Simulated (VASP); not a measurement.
Here is a VASP 6.6.1 calculation.

The input INCAR:

```
  PREC = Accurate
  ENCUT = 520
  EDIFF = 1E-7
  ISMEAR = 0
  SIGMA = 0.1
  LREAL = Auto
  LASPH = True
  NELM = 60
  ALGO = Normal
  ISIF = 2
  LWAVE = False
  LCHARG = False
  LDIPOL = True
  IDIPOL = 3
  DIPOL = 0.5 0.5 0.306
  GGA = PE
  IVDW = 12
  NBANDS = 58
```

File KPOINTS:

```
regular mesh
0
Gamma
  6 4 1
```

File POSCAR:

```
SiC20
1.0
    4.9300510483      0.0000000000      0.0000000000
   -1.2325127621      7.0736882673      0.0000000000
    0.0000000000      0.0000000000     22.1293523549
C Si
20 1
Direct
    0.3858166895      0.5432667578      0.1807554029
    0.8858166895      0.5432667578      0.1807554029
    0.2722014076      0.0888056305      0.2267404590
    0.7722014076      0.0888056305      0.2267404590
    0.4009962183      0.6039848731      0.2420688497
    0.9009962183      0.6039848731      0.2420688497
    0.0297911243      0.1191644973      0.2573972018
    0.5297911243      0.1191644973      0.2573972018
    0.1585861258      0.6343445031      0.2727255152
    0.6585861258      0.6343445031      0.2727255152
    0.0461074868      0.1844301691      0.3199090572
    0.5461074868      0.1844301691      0.3199090572
    0.1537589873      0.6150359018      0.3368154657
    0.6537589873      0.6150359018      0.3368154657
    0.3084764848      0.2339064522      0.3480645378
    0.8084764848      0.2339064522      0.3480645378
    0.3880568074      0.5522270554      0.3629961795
    0.8880568074      0.5522270554      0.3629961795
    0.3445502047      0.3782016492      0.3944694004
    0.8445502047      0.3782016492      0.3944694004
    0.4695502047      0.3782016492      0.5345548376
```

Potentials or basis: VASP PAW PBE potentials, release 64 (C, Si).

Run with:

```console
$ cat potpaw_PBE.64/C/POTCAR potpaw_PBE.64/Si/POTCAR > POTCAR
$ mpirun -np 1 vasp_std > vasp.out
```

Q: What does it give for the band gap on the k mesh?

A: Zero (bands 42 and 43 overlap by 0.05 eV).

Q: What does it give for the largest force?

A: 2.489 eV/Å.

Q: What does it give for the dispersion energy per atom?

A: -0.112 eV.

Forces on the atoms (eV/Å):
```
C    0.002  0.319  1.364
C    0.003  0.332  1.382
C    0.059  0.543  1.720
C   -0.076  0.589  1.708
C    0.001  0.600 -2.374
C    0.003  0.564 -2.424
C    0.015 -0.858 -1.592
C   -0.012 -0.857 -1.479
C   -0.005 -0.605  0.664
C    0.001 -0.570  0.690
C    0.085 -0.012 -0.028
C   -0.065  0.002 -0.033
C    0.085 -0.102 -0.003
C   -0.089 -0.036 -0.024
C    0.059 -0.307 -0.100
C   -0.084 -0.076  0.088
C    0.069  0.518 -0.037
C   -0.101  0.123  0.160
C   -0.131 -0.133  1.309
C    0.225 -0.001  0.251
Si  -0.044 -0.031 -1.241
```

Cost: the PBE+D3(BJ) single point behind this (21 atoms in its input) took 14 min of wall time on one MPI rank of AMD EPYC 9R45 (Zen 5). The host was shared with other jobs.
